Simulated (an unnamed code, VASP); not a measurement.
# Two plane-wave programs on AlBAs2

File POSCAR:

```
AlBAs2
1.0
    3.6608835434      0.0000000000      0.0000000000
    0.0000000000      3.6608835434      0.0000000000
    0.0000000000      0.0000000000      5.4129837993
B As Al
1 2 1
Direct
    0.0000000000      0.0000000000      0.0000000000
    0.0000000000      0.5000000000      0.2128693898
    0.5000000000      0.0000000000      0.7871306102
    0.5000000000      0.5000000000      0.5000000000
```

The input INCAR.step1:

```
SYSTEM = AlBAs2
PREC = Accurate
ENCUT = 420
EDIFF = 1E-5
ISMEAR = 0
SIGMA = 0.01
LREAL = .FALSE.
LASPH = .TRUE.
NELM = 120
ALGO = Normal
ISIF = 2
LWAVE = .TRUE.
LCHARG = .FALSE.
GGA = PE
NBANDS = 16
GGA_COMPAT = .FALSE.
```

The input INCAR.step2:

```
SYSTEM = AlBAs2
PREC = Accurate
ENCUT = 420
EDIFF = 1E-6
ISMEAR = 0
SIGMA = 0.01
LREAL = .FALSE.
LASPH = .TRUE.
NELM = 120
ALGO = Normal
ISIF = 2
LWAVE = .FALSE.
LCHARG = .FALSE.
GGA = PE
LHFCALC = .TRUE.
HFSCREEN = 0.2079
PRECFOCK = Normal
ISTART = 1
NBANDS = 16
GGA_COMPAT = .FALSE.
```

Contents of KPOINTS:

```
Automatic mesh
0
G
  4 4 2
  0 0 0
```

Input for the unnamed code:

```yaml
crystal:
  lattice:
    - [3.6608835434, 0.0, 0.0]
    - [0.0, 3.6608835434, 0.0]
    - [0.0, 0.0, 5.4129837993]
  atoms:
    - { symbol: B, position: [0.0, 0.0, 0.0] }
    - { symbol: As, position: [0.0, 0.5, 0.2128693898] }
    - { symbol: Al, position: [0.5, 0.5, 0.5] }
    - { symbol: As, position: [0.5, 0.0, 0.7871306102] }
kpoints:
  mp_grid: { grid: [4, 4, 2] }
hamiltonian:
  xc: hse06
scf:
  occupations: { method: fixed }
  n_extra_bands: 5
output:
  forces: true
  stress: true
  eigenvalues: true
```

Alike in both runs: task single point; functional HSE06; k mesh 4 × 4 × 2; no spin polarisation.

|  | VASP | unnamed code |
| --- | --- | --- |
| version | VASP 6.6.1 | unnamed code |
| potentials or method | VASP PAW PBE potentials, release 64 (B, As, Al) | plane waves, PAW |
| plane-wave cutoff (eV) | 420 | 420 |
| occupations | gaussian, width 0.01 eV | fixed |
| valence electrons in the cell | 16 | 36 |

The unnamed code gave:

- gap on the k mesh at the Fermi level (eV): 1.43
- rms of the force components (eV/Å): 0.063

Estimate VASP's values.

gap on the k mesh at the Fermi level (eV): 1.44; rms of the force components (eV/Å): 0.052.

VASP's potentials hold 16 valence electrons a cell and the unnamed code's 36, so a difference there can come from the potentials and not from the codes. The unnamed code's warnings: stress exchange threshold loose, stress scf threshold loose.

The k mesh is coarse, so the values compare programs but aren't converged.

How long it took:

- unnamed code: 17 s of wall time on 4 threads of an Arm Neoverse N1, started by `dft run input.yaml --threads 4 --pin off --max-ram 3686MiB --backend cpu --events-out ev --progress --plain --runs-dir out`.

Each run was timed once on a host shared with other jobs, which can slow it. A run may also have computed things that aren't shown. The unnamed code was a development build.
